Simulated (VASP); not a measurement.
**Li: relaxation of cell and atoms with PBEsol**

Crystal: Li.

```
Li
1.0
     0.00000    2.21000    2.21000
     2.21000    0.00000    2.21000
     2.21000    2.21000    0.00000
Li
1
Cartesian
  0.0000 0.0000 0.0000
```

This isn't the form of Li at room conditions, which is bcc.

* Program: VASP 6.6.1
* Task: relaxation of cell and atoms
* Functional: PBEsol
* Potentials or basis: VASP PAW PBE potentials, release 64 (Li_sv)
* Cutoff: 750 eV
* k mesh: 9 × 9 × 9
* Occupations: fermi-dirac, width 0.1 eV
* Spin: no spin polarisation
* Dipole correction: no
* Further INCAR settings: ALGO = Normal; EDIFF = 1e-07; IBRION = 2; EDIFFG = -0.02; NSW = 80; ISIF = 3

```json
{"Relaxed volume": "20.08 Å³/atom", "Relaxed cell": "a = 3.051 Å, b = 3.051 Å, c = 3.051 Å, α = 60.00°, β = 60.00°, γ = 60.00°", "Space group after relaxing (to 0.1 Å)": "Fm-3m (No. 225)", "Energy gained by relaxing": "4.5 meV/atom", "Ionic steps": "3", "Pressure after relaxing": "0.0 GPa", "Band gap on the k mesh": "zero (an odd number of electrons rules out a gap without spin polarisation)"}
```

The path:
| step | energy change (eV) | largest force (eV/Å) | pressure (GPa) | volume (Å³) |
| --- | --- | --- | --- | --- |
| 1 | 0.0000 | 0.0000 | -0.92 | 21.59 |
| 2 | -0.0019 | 0.0000 | -0.71 | 21.20 |
| 3 | -0.0045 | 0.0000 | 0.00 | 20.08 |

Final structure:
```yaml
crystal:
  lattice:
    - [0.00000, 2.15742, 2.15742]
    - [2.15742, 0.00000, 2.15742]
    - [2.15742, 2.15742, 0.00000]
  atoms:
    - { symbol: Li, position: [0.00000, 0.00000, 0.00000] }
```

Levels at points of the mesh, in eV from the Fermi level:
| k point | band 1 | band 2 | band 3 | band 4 | band 5 |
| --- | --- | --- | --- | --- | --- |
| (0.00, 0.00, 0.00) | -45.99 | -3.68 | 14.37 | 14.37 | 14.37 |

It took 16 s on 1 thread of Intel(R) Xeon(R) Platinum 8488C (Sapphire Rapids), with other jobs on the host, peak memory 0.14 GiB.

Caveat: the PAW data sets were made with another functional, which shifts forces and pressure a little.
